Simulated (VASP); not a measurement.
YHg:

```
CELL_PARAMETERS angstrom
3.68000 0.00000 0.00000
0.00000 3.68000 0.00000
0.00000 0.00000 3.68000
ATOMIC_POSITIONS crystal
Y 0.50000 0.50000 0.50000
Hg 0.00000 0.00000 0.00000
```

Base run:

| Item | Value |
| --- | --- |
| Program | VASP 6.6.1 |
| Functional | LDA |
| Potentials or basis | VASP PAW LDA potentials, release 64 (Y_sv, Hg) |
| Cutoff | 500 eV |
| k mesh | 9 × 9 × 9 |
| Occupations | fermi-dirac, width 0.08 eV |
| Spin | no spin polarisation |

Its results: band gap on the k mesh zero (an odd number of electrons rules out a gap without spin polarisation); pressure -3.1 GPa.

**Question.** The run is repeated on the same cell with these changes: functional from LDA to r2SCAN; potentials or basis from VASP PAW LDA potentials, release 64 (Y_sv, Hg) to VASP PAW PBE potentials, release 64 (Y_sv, Hg); cutoff from 500 eV to 550 eV. What comes out?

**Answer.** Band gap on the k mesh zero (an odd number of electrons rules out a gap without spin polarisation); pressure 1.6 GPa.

Caveats: spin-orbit coupling is left out, which moves the levels of the heavy elements; the cell stands under tension (at least some runs); the PAW data sets were made with another functional, which shifts forces and pressure a little (at least some runs).

Wall times with 2 atoms in the input: LDA single point, 20 s on one MPI rank of Intel Xeon 8481C; r2SCAN single point, 1.8 min on one MPI rank of Intel Xeon (Emerald Rapids). Launch command: `mpirun -np 1 vasp_std > vasp.out`. Each time covers all that its run computed. The hosts were shared, so the times are rough.
